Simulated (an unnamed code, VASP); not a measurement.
## Two plane-wave programs on KTaO3

POSCAR

```
KTaO3
1.0
    3.7888850000      0.0000000000      0.0000000000
    0.0000000000      3.9883000000      0.0000000000
    0.0000000000      0.0000000000      3.9883000000
K Ta O
1 1 3
Direct
    0.5000000000      0.5000000000      0.5000000000
    0.0000000000      0.0000000000      0.0000000000
    0.5000000000      0.0000000000      0.0000000000
    0.0000000000      0.5000000000      0.0000000000
    0.0000000000      0.0000000000      0.5000000000
```

The input INCAR.step1:

```
SYSTEM = KTaO3
PREC     = Accurate       ! precision mode
ENCUT    = 770            ! plane-wave cutoff, eV
ISMEAR   = 0              ! smearing method
SIGMA    = 0.05           ! smearing width, eV
LREAL    = .False.        ! projectors in reciprocal space
LASPH    = .True.         ! aspherical terms in the spheres
NELM     = 120            ! most SCF steps
NBANDS   = 28             ! bands
GGA      = PE             ! functional
ALGO     = Normal         ! electronic algorithm
EDIFF    = 1E-5           ! SCF threshold, eV
LWAVE    = .True.         ! write WAVECAR
LCHARG   = .False.        ! write CHGCAR
GGA_COMPAT= .False.
```

INCAR.step2

```
SYSTEM = KTaO3
PREC     = Accurate       ! precision mode
ENCUT    = 770            ! plane-wave cutoff, eV
EDIFF    = 1E-6           ! SCF threshold, eV
ISMEAR   = 0              ! smearing method
SIGMA    = 0.05           ! smearing width, eV
LREAL    = .False.        ! projectors in reciprocal space
LASPH    = .True.         ! aspherical terms in the spheres
NELM     = 120            ! most SCF steps
ALGO     = Normal         ! electronic algorithm
ISIF     = 2              ! what is computed and relaxed
LWAVE    = .False.        ! write WAVECAR
LCHARG   = .True.         ! write CHGCAR
METAGGA  = R2SCAN         ! meta-GGA
LMIXTAU  = .True.       
LELF     = .True.         ! ELF
LVHAR    = .True.       
NBANDS   = 28             ! bands
ISTART   = 1            
GGA_COMPAT= .False.
```

The input KPOINTS:

```
Automatic mesh
0
Gamma
  6 6 6
  0 0 0
```

Input for the unnamed code:

```yaml
crystal:
  lattice:
    - [3.788885, 0.0, 0.0]
    - [0.0, 3.9883, 0.0]
    - [0.0, 0.0, 3.9883]
  atoms:
    - { symbol: K, position: [0.5, 0.5, 0.5] }
    - { symbol: Ta, position: [0.0, 0.0, 0.0] }
    - { symbol: O, position: [0.5, 0.0, 0.0] }
    - { symbol: O, position: [0.0, 0.5, 0.0] }
    - { symbol: O, position: [0.0, 0.0, 0.5] }
basis:
  ecutwfc: 500
kpoints:
  mp_grid: { grid: [6, 6, 6] }
hamiltonian:
  xc: r2scan
scf:
  occupations: { method: gaussian, width: 0.05 }
output:
  forces: true
  stress: true
  eigenvalues: true
  write_density: true
  write_potential: true
  elf: true
  volumetric_format: npy
```

Change from the starting cell: strain -0.0500 x Voigt [1, 0, 0, 0, 0, 0], atoms carried along.

Alike in both runs: task single point; functional r2SCAN; k mesh 6 × 6 × 6; occupations gaussian, width 0.05 eV; no spin polarisation.

|  | VASP | unnamed code |
| --- | --- | --- |
| version | VASP 6.6.1 | unnamed code |
| potentials or method | VASP PAW PBE potentials, release 64 (K_sv, Ta_sv_GW, O) | scalar-relativistic, plane waves, PAW |
| plane-wave cutoff (eV) | 770 | 500 |
| valence electrons in the cell | 40 | 40 |

The unnamed code gave:

| Property | Result |
| --- | --- |
| gap on the k mesh at the Fermi level (eV) | 2.65 |
| least direct gap on the mesh (eV) | 3.25 |
| pressure (GPa) | 13.6 |
| traceless stress, the component that is largest in VASP (GPa) | 17.09 |

Question: What did VASP give for the same quantities?

Answer: gap on the k mesh at the Fermi level (eV): 2.64; least direct gap on the mesh (eV): 3.25; pressure (GPa): 14.0; traceless stress, the component that is largest in VASP (GPa): 17.41.

VASP's potentials were made for PBE, not for r2SCAN.

Spin-orbit coupling is off throughout.

Cost of the runs:

- unnamed code: 13 s of wall time on 1 thread of an Arm Neoverse V1, started by `dft run input.yaml --threads 1 --pin off --max-ram 2560MiB --backend cpu --events-out ev --progress --plain --runs-dir out`.

Each run was timed once on a host shared with other jobs, which can slow it. A run may also have computed things that aren't shown. The unnamed code was a development build.
